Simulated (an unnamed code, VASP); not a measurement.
TePb3Se2 in VASP and in the unnamed code

File INCAR:

```
ALGO = Normal
EDIFF = 1E-6
ENCUT = 500
GGA = PE
GGA_COMPAT = False
ISIF = 2
ISMEAR = 0
LASPH = True
LCHARG = True
LELF = True
LREAL = False
LVHAR = True
LWAVE = False
NBANDS = 72
NELM = 120
PREC = Accurate
SIGMA = 0.1
```

KPOINTS

```
k-points
0
Gamma
  4 2 4
```

File POSCAR:

```
TePb3Se2
1.0
    0.0000000000     -4.4921282000      0.0000000000
    8.9842564000      0.0000000000      0.0000000000
   -2.2460641000      2.2460641000      9.4958215000
Te Pb Se
2 6 4
Direct
    0.0000000000      0.0000000000      0.0000000000
    0.0000000000      0.5000000000      0.0000000000
    0.8280610000      0.4140305000      0.6561220000
    0.8280610000      0.9140305000      0.6561220000
    0.5000000000      0.2500000000      1.0000000000
    0.5000000000      0.7500000000      0.0000000000
    0.1719390000      0.0859695000      0.3438780000
    0.1719390000      0.5859695000      0.3438780000
    0.6663190000      0.3331595000      0.3326380000
    0.6663190000      0.8331595000      0.3326380000
    0.3336810000      0.1668405000      0.6673620000
    0.3336810000      0.6668405000      0.6673620000
```

Input for the unnamed code:

```yaml
crystal:
  lattice:
    - [0.0, -4.4921282, 0.0]
    - [8.9842564, 0.0, 0.0]
    - [-2.2460641, 2.2460641, 9.4958215]
  atoms:
    - { symbol: Te, position: [0.0, 0.0, 0.0] }
    - { symbol: Te, position: [0.0, 0.5, 0.0] }
    - { symbol: Pb, position: [0.828061, 0.4140305, 0.656122] }
    - { symbol: Pb, position: [0.828061, 0.9140305, 0.656122] }
    - { symbol: Pb, position: [0.5, 0.25, 1.0] }
    - { symbol: Pb, position: [0.5, 0.75, 0.0] }
    - { symbol: Pb, position: [0.171939, 0.0859695, 0.343878] }
    - { symbol: Pb, position: [0.171939, 0.5859695, 0.343878] }
    - { symbol: Se, position: [0.666319, 0.3331595, 0.332638] }
    - { symbol: Se, position: [0.666319, 0.8331595, 0.332638] }
    - { symbol: Se, position: [0.333681, 0.1668405, 0.667362] }
    - { symbol: Se, position: [0.333681, 0.6668405, 0.667362] }
basis:
  ecutwfc: 420
kpoints:
  mp_grid: { grid: [4, 2, 4] }
hamiltonian:
  xc: pbe
scf:
  occupations: { method: gaussian, width: 0.1 }
  lower_state_search: "off"
output:
  forces: true
  stress: true
  eigenvalues: true
```

Alike in both runs: task single point; functional PBE; k mesh 4 × 2 × 4; occupations gaussian, width 0.1 eV; no spin polarisation.

```csv
,VASP,unnamed code
version,VASP 6.6.1,unnamed code
potentials or method,"VASP PAW PBE potentials, release 64 (Te, Pb_d, Se), cutoff 500 eV","scalar-relativistic, plane waves, PAW"
valence electrons in the cell,120,180
```

VASP gave:

| Item | Value |
| --- | --- |
| gap on the k mesh at the Fermi level (eV) | 0.43 |
| least direct gap on the mesh (eV) | 0.43 |
| pressure (GPa) | 0.0 |
| traceless stress, the component that is largest in VASP (GPa) | -0.21 |

Problem. Which values does the unnamed code return?

Solution. gap on the k mesh at the Fermi level (eV): 0.43; least direct gap on the mesh (eV): 0.43; pressure (GPa): 0.0; traceless stress, the component that is largest in VASP (GPa): -0.22.

VASP's potentials hold 120 valence electrons a cell and the unnamed code's 180, so a difference there can come from the potentials and not from the codes.

Spin-orbit coupling is off throughout.

Time and hardware:

- unnamed code: 13 s of wall time on 4 threads of an AMD EPYC 7R43 (Zen 3), started by `dft run input.yaml --threads 4 --pin off --max-ram 8192MiB --backend cpu --events-out ev --progress --plain --runs-dir out`.

Each time is that of a single run on a host shared with other jobs, which can slow it. A time includes anything else that the run computed. The unnamed code was a development build. These times show the scale of the cost.
